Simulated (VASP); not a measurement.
# TaTi3 (Fm-3m) in VASP: single point with LDA

Aim: the single point of TaTi3 with LDA.

All numbers are computed with VASP 6.6.1; they aren't measurements. Logs are shortened: lines on timing, memory, paths and dates and some standing lists are left out, and cuts for length are marked.

**1. The cell of the first run**

Symmetry: Fm-3m, No. 225, cubic system. Conventional cell: a = 6.533 Å, b = 6.533 Å, c = 6.533 Å, α = 90.00°, β = 90.00°, γ = 90.00°. Ti (site symmetry -43m) has 10 Ti at 2.83 to 3.27 Å and 4 Ta at 2.83 Å within 3.7 Å. Ti (site symmetry m-3m) has 8 Ti at 2.83 Å and 6 Ta at 3.27 Å within 3.7 Å. Ta (site symmetry m-3m) has 14 Ti at 2.83 to 3.27 Å within 3.7 Å.

**2. Single point, LDA, collinear spin, zero start**

The input, INCAR:

```
PREC = Accurate ; ENCUT = 500
EDIFF = 1E-6 ; ISMEAR = 1
SIGMA = 0.1 ; LREAL = False
LASPH = True ; NELM = 200
ALGO = Normal ; ISIF = 2
LWAVE = False ; LCHARG = True
ISPIN = 2 ; MAGMOM = 0 0 0 0
LORBIT = 11 ; LMAXMIX = 4
LELF = True ; LVHAR = True
NBANDS = 36 ; GGA_COMPAT = False
```

The input, KPOINTS:

```
regular mesh
0
Gamma
  6 6 6
```

The input, POSCAR:

```
TaTi3
1.0
    0.0000000000      3.2665280000      3.2665280000
    3.2665280000      0.0000000000      3.2665280000
    3.2665280000      3.2665280000      0.0000000000
Ti Ta
3 1
Direct
    0.2500000000      0.2500000000      0.2500000000
    0.7500000000      0.7500000000      0.7500000000
    0.5000000000      0.5000000000      0.5000000000
    0.0000000000      0.0000000000      0.0000000000
```

Potentials or basis: VASP PAW LDA potentials, release 64 (Ti_sv, Ta_pv).

Run with:

```console
> cat potpaw_LDA.64/Ti_sv/POTCAR potpaw_LDA.64/Ta_pv/POTCAR > POTCAR
> mpirun -np 1 vasp_std > vasp.out
```

OUTCAR:

```text
PREC = Accurate
   ENCUT = 500
   EDIFF = 1E-6
   ISMEAR = 1
   LREAL = False
   LASPH = True
   NELM = 200
   ISIF = 2
   ISPIN = 2
   LORBIT = 11

 ion  position               nearest neighbor table
   1  0.250  0.250  0.250-   4 2.83   4 2.83   4 2.83   3 2.83   4 2.83   3 2.83   3 2.83   3 2.83

   2  0.750  0.750  0.750-   3 2.83   3 2.83   3 2.83   3 2.83   4 2.83   4 2.83   4 2.83   4 2.83

   3  0.500  0.500  0.500-   1 2.83   1 2.83   1 2.83   1 2.83   2 2.83   2 2.83   2 2.83   2 2.83

   4  0.000  0.000  0.000-   2 2.83   2 2.83   2 2.83   1 2.83   2 2.83   1 2.83   1 2.83   1 2.83

  LATTYP: Found a face centered cubic cell.
 ALAT       =     6.5330560000

  Lattice vectors:

 A1 = (   0.0000000000,   3.2665280000,   3.2665280000)
 A2 = (   3.2665280000,   0.0000000000,   3.2665280000)
 A3 = (   3.2665280000,   3.2665280000,   0.0000000000)

Analysis of symmetry for initial positions (statically):
=====================================================================
 Subroutine PRICEL returns:
 Original cell was already a primitive cell.

 Routine SETGRP: Setting up the symmetry group for a
 face centered cubic supercell.

 Subroutine GETGRP returns: Found 48 space group operations
 (whereof 48 operations were pure point group operations)
 out of a pool of 48 trial point group operations.

The static configuration has the point symmetry O_h .

Analysis of symmetry for dynamics (positions and initial velocities):
=====================================================================
 Subroutine PRICEL returns:
 Original cell was already a primitive cell.

 Routine SETGRP: Setting up the symmetry group for a
 face centered cubic supercell.

 Subroutine GETGRP returns: Found 48 space group operations
 (whereof 48 operations were pure point group operations)
 out of a pool of 48 trial point group operations.

The dynamic configuration has the point symmetry O_h .

Analysis of structural, dynamic, and magnetic symmetry:
=====================================================================
 Subroutine PRICEL returns:
 Original cell was already a primitive cell.

 Routine SETGRP: Setting up the symmetry group for a
 face centered cubic supercell.

 Subroutine GETGRP returns: Found 48 space group operations
 (whereof 48 operations were pure point group operations)
 out of a pool of 48 trial point group operations.

The overall configuration has the point symmetry O_h .

 Subroutine INISYM returns: Found 48 space group operations
 (whereof 48 operations are pure point group operations),
 and found     1 'primitive' translations

----------------------------------------------------------------------------------------

                                     Primitive cell

  volume of cell :      69.7090

  direct lattice vectors                    reciprocal lattice vectors
     0.000000000  3.266528000  3.266528000    -0.153067722  0.153067722  0.153067722
     3.266528000  0.000000000  3.266528000     0.153067722 -0.153067722  0.153067722
     3.266528000  3.266528000  0.000000000     0.153067722  0.153067722 -0.153067722

  length of vectors
     4.619568199  4.619568199  4.619568199     0.265121072  0.265121072  0.265121072

  position of ions in fractional coordinates (direct lattice)
     0.250000000  0.250000000  0.250000000
     0.750000000  0.750000000  0.750000000
     0.500000000  0.500000000  0.500000000
     0.000000000  0.000000000  0.000000000

  ion indices of the primitive-cell ions
   primitive index   ion index
                 1           1
                 2           2
                 3           3
                 4           4

----------------------------------------------------------------------------------------

 KPOINTS: regular mesh

Automatic generation of k-mesh.
 Grid dimensions read from file:
 generate k-points for:    6    6    6

 Generating k-lattice:

  Cartesian coordinates                     Fractional coordinates (reciprocal lattice)
    -0.025511287  0.025511287  0.025511287     0.166666667  0.000000000  0.000000000
     0.025511287 -0.025511287  0.025511287     0.000000000  0.166666667  0.000000000
     0.025511287  0.025511287 -0.025511287     0.000000000  0.000000000  0.166666667

  Length of vectors
     0.044186845  0.044186845  0.044186845

  Shift w.r.t. Gamma in fractional coordinates (k-lattice)
     0.000000000  0.000000000  0.000000000

 Subroutine IBZKPT returns following result:
 ===========================================

 Found     16 irreducible k-points:

 Following reciprocal coordinates:
            Coordinates               Weight
  0.000000  0.000000  0.000000      1.000000
  0.166667  0.000000  0.000000      8.000000
  0.333333  0.000000  0.000000      8.000000
  0.500000  0.000000  0.000000      4.000000
  0.166667  0.166667  0.000000      6.000000
  0.333333  0.166667  0.000000     24.000000
[... 8 lines left out ...]
 -0.333333  0.333333  0.166667     24.000000
 -0.333333  0.500000  0.166667     12.000000
   k-points           NKPTS =     16   k-points in BZ     NKDIM =     16   number of bands    NBANDS=     36
   number of dos      NEDOS =    301   number of ions     NIONS =      4
   total plane-waves  NPLWV =  46656
   dimension x,y,z NGX =    36 NGY =   36 NGZ =   36
   dimension x,y,z NGXF=    72 NGYF=   72 NGZF=   72
   ions per type =               3   1
   NGX,Y,Z   is equivalent  to a cutoff of  12.96, 12.96, 12.96 a.u.
   NGXF,Y,Z  is equivalent  to a cutoff of  25.91, 25.91, 25.91 a.u.
 SYSTEM =  unknown system
   PREC   = accura    normal or accurate (medium, high low for compatibility)
   ISTART =      0    job   : 0-new  1-cont  2-samecut
   ICHARG =      2    charge: 1-file 2-atom 10-const
   ISPIN  =      2    spin polarized calculation?
   LNONCOLLINEAR =      F non collinear calculations
   LSORBIT =      F    spin-orbit coupling
   LASPH  =      T    aspherical Exc in radial PAW
   ENCUT  =  500.0 eV  36.75 Ry    6.06 a.u.   8.42  8.42  8.42*2*pi/ulx,y,z
   NELM   =    200;   NELMIN=  2; NELMDL= -5     # of ELM steps
   EDIFF  = 0.1E-05   stopping-criterion for ELM
   LREAL  =      F    real-space projection
   EDIFFG = 0.1E-04   stopping-criterion for IOM
   NSW    =      0    number of steps for IOM
   IBRION =     -1    ionic relax: 0-MD 1-quasi-New 2-CG
   NFREE  =      0    steps in history (QN), initial steepest desc. (CG)
   ISIF   =      2    stress and relaxation
   ISYM   =      2    0-nonsym 1-usesym 2-fastsym
   POTIM  = 0.5000    time-step for ionic-motion
   TEBEG  =    0.0;   TEEND  =   0.0 temperature during run
   PSTRESS=    0.0 pullay stress
   NELECT =      47.0000    total number of electrons
   NUPDOWN=      -1.0000    fix difference up-down
   EMIN   =  10.00;   EMAX   =-10.00  energy-range for DOS
   EFERMI =   0.00;   METHOD = LEGACY
   ISMEAR =     1;   SIGMA  =   0.10  broadening in eV -4-tet -1-fermi 0-gaus
   EFERMI_NEDOS =   21; number of points for ismear=-14 and -15
   IALGO  =     38    algorithm
   IMIX   =      4    mixing-type and parameters
     AMIX     =   0.40;   BMIX     =  1.00
     AMIX_MAG =   1.60;   BMIX_MAG =  1.00
  volume/ion in A,a.u.               =      17.43       117.60
  Fermi-wavevector in a.u.,A,eV,Ry     =   1.435526  2.712751 28.038001  2.060735
  Thomas-Fermi vector in A             =   2.554815
   LORBIT       =     11    0 simple, 1 ext, 2 COOP (PROOUT), +10 PAW based schemes
   GGA     = CA    functional components
   LHFCALC =     F    Hartree Fock is set to
   AEXX    =    0.0000 exact exchange contribution
   IVDW    =     0    specifies the selected vdW correction
   LEPSILON=     F    determine dielectric tensor
   LRPA    =     F    only Hartree local field effects (RPA)
 spin polarized calculation
 Methfessel and Paxton  Order N= 1 SIGMA  =   0.10
  energy-cutoff  :      500.00
  volume of cell :       69.71
 maximum number of plane-waves:      1807
 NGX is ok and might be reduce to    36

 number of electron      46.9999990 magnetization      -0.0005294

 number of electron      46.9999990 magnetization       0.0001873

 Free energy of the ion-electron system (eV)
  ---------------------------------------------------
  ext. energy  EPLUGINS =         0.00000000
  ---------------------------------------------------
  free energy    TOTEN  =       -38.02051819 eV

  energy without entropy =      -38.01868995  energy(sigma->0) =      -38.01990878

 E-fermi :   7.3033     XC(G=0): -12.0820

 val. band max:        7.2933823242   @ k =  -0.3333   0.1667   0.0000
 cond. band min:       7.3259906874   @ k =   0.5000   0.3333   0.1667
 fundamental gap:      0.0326083632
 Fermi energy:         7.3032700292

 spin component 1

 k-point     1 :       0.0000    0.0000    0.0000
  band No.  band energies     occupation
      1     -48.5950      1.00000
      2     -48.3058      1.00000
      3     -48.2999      1.00000
      4     -26.2997      1.00000
      5     -26.2997      1.00000
      6     -26.2997      1.00000
[... 27 lines left out ...]
     34      11.6339      0.00000
     35      11.6339      0.00000

 k-point     2 :       0.1667    0.0000    0.0000
  band No.  band energies     occupation
      1     -48.5904      1.00000
      2     -48.3084      1.00000
      3     -48.3020      1.00000
      4     -26.3046      1.00000
      5     -26.3046      1.00000
      6     -26.3023      1.00000
[... 27 lines left out ...]
     34      11.1748      0.00000
     35      11.4374      0.00000
[... 492 lines left out ...]
     34      10.9354      0.00000
     35      11.3421      0.00000

 k-point    16 :      -0.3333    0.5000    0.1667
  band No.  band energies     occupation
      1     -48.5694      1.00000
      2     -48.3191      1.00000
      3     -48.3135      1.00000
      4     -26.3485      1.00000
      5     -26.3377      1.00000
      6     -26.2938      1.00000
[... 27 lines left out ...]
     34      10.9233      0.00000
     35      10.9470      0.00000
 Fermi energy:         7.3032700292

 spin component 2

 k-point     1 :       0.0000    0.0000    0.0000
  band No.  band energies     occupation
      1     -48.5949      1.00000
      2     -48.3057      1.00000
      3     -48.2999      1.00000
      4     -26.2997      1.00000
      5     -26.2997      1.00000
      6     -26.2997      1.00000
[... 27 lines left out ...]
     34      11.6339      0.00000
     35      11.6339      0.00000

 k-point     2 :       0.1667    0.0000    0.0000
  band No.  band energies     occupation
      1     -48.5904      1.00000
      2     -48.3084      1.00000
      3     -48.3020      1.00000
      4     -26.3046      1.00000
      5     -26.3046      1.00000
      6     -26.3023      1.00000
[... 27 lines left out ...]
     34      11.1748      0.00000
     35      11.4375      0.00000
[... 492 lines left out ...]
     34      10.9354      0.00000
     35      11.3400      0.00000

 k-point    16 :      -0.3333    0.5000    0.1667
  band No.  band energies     occupation
      1     -48.5694      1.00000
      2     -48.3191      1.00000
      3     -48.3134      1.00000
      4     -26.3485      1.00000
      5     -26.3377      1.00000
      6     -26.2938      1.00000
[... 27 lines left out ...]
     34      10.9233      0.00000
     35      10.9470      0.00000
 [bands above 35 left out]

------------------------ aborting loop because EDIFF is reached ----------------------------------------

  FORCE on cell =-STRESS in cart. coord.  units (eV):
  Direction    XX          YY          ZZ          XY          YZ          ZX
  --------------------------------------------------------------------------------------
  -------------------------------------------------------------------------------------
  Total       -4.1827890     -4.1827890     -4.1827890      0.0000000      0.0000000      0.0000000
  in kB      -96.1362973    -96.1362973    -96.1362973      0.0000000      0.0000000      0.0000000
  external PRESSURE =     -96.1362973 kB  Pullay stress =       0.0000000 kB

 VOLUME and BASIS-vectors are now :
 -----------------------------------------------------------------------------
  energy-cutoff  :      500.00
  volume of cell :       69.71
      direct lattice vectors                 reciprocal lattice vectors
     0.000000000  3.266528000  3.266528000    -0.153067722  0.153067722  0.153067722
     3.266528000  0.000000000  3.266528000     0.153067722 -0.153067722  0.153067722
     3.266528000  3.266528000  0.000000000     0.153067722  0.153067722 -0.153067722

 POSITION                                       TOTAL-FORCE (eV/Angst)
 -----------------------------------------------------------------------------------
      1.63326      1.63326      1.63326         0.000000      0.000000      0.000000
      4.89979      4.89979      4.89979        -0.000000     -0.000000     -0.000000
      3.26653      3.26653      3.26653         0.000000      0.000000      0.000000
      0.00000      0.00000      0.00000         0.000000      0.000000      0.000000
 -----------------------------------------------------------------------------------
    total drift:                                0.000000      0.000000      0.000000

  FREE ENERGIE OF THE ION-ELECTRON SYSTEM (eV)
  ---------------------------------------------------
  free  energy   TOTEN  =       -38.0205181940 eV

  energy  without entropy=      -38.0186899455  energy(sigma->0) =      -38.01990878

 total charge

# of ion       s       p       d       tot
------------------------------------------
    1        2.244   6.125   1.963  10.332
    2        2.244   6.125   1.963  10.332
    3        2.240   6.119   1.910  10.270
    4        0.389   6.112   2.403   8.904
--------------------------------------------------
tot          7.118  24.481   8.240  39.839

 magnetization (x)

# of ion       s       p       d       tot
------------------------------------------
    1        0.000   0.000   0.000   0.000
    2        0.000   0.000   0.000   0.000
    3        0.000   0.000   0.000   0.000
    4       -0.000   0.000  -0.000  -0.000
--------------------------------------------------
tot          0.000   0.000   0.000   0.000
```

It took 2.1 min on 1 thread of Intel Xeon 8481C, shared host; peak memory 0.21 GiB.

Results:

* Free energy: -38.0205 eV
* Pressure: -9.6 GPa
* Net moment: 0.00 μB per cell
* Valence electrons inside the program's atomic spheres: Ti 10.33, 10.27 (each value once); Ta 8.90

Levels at points of the mesh, in eV from the Fermi level:
Spin up:
```csv
k point,band 19,band 20,band 21,band 22,band 23,band 24,band 25,band 26,band 27,band 28
"(0.00, 0.00, 0.00)",-1.11,-1.11,-1.11,-0.51,-0.51,-0.51,0.87,0.87,0.87,2.72
"(0.50, 0.00, 0.00)",-1.36,-0.85,-0.85,-0.81,-0.56,-0.56,-0.36,-0.18,-0.18,2.67
"(0.50, 0.50, 0.00)",-2.49,-0.74,-0.74,-0.43,-0.03,1.17,1.17,1.19,1.19,1.43
```
Spin down:
| k point | band 19 | band 20 | band 21 | band 22 | band 23 | band 24 | band 25 | band 26 | band 27 | band 28 |
| --- | --- | --- | --- | --- | --- | --- | --- | --- | --- | --- |
| (0.00, 0.00, 0.00) | -1.11 | -1.11 | -1.11 | -0.51 | -0.51 | -0.51 | 0.87 | 0.87 | 0.87 | 2.72 |
| (0.50, 0.00, 0.00) | -1.36 | -0.85 | -0.85 | -0.81 | -0.56 | -0.56 | -0.36 | -0.18 | -0.18 | 2.67 |
| (0.50, 0.50, 0.00) | -2.49 | -0.74 | -0.74 | -0.43 | -0.03 | 1.17 | 1.17 | 1.19 | 1.19 | 1.43 |

Caveat: the cell stands under tension; no moment was typed at the start, so none could form; spin-orbit coupling is left out, which moves the levels of the heavy elements.
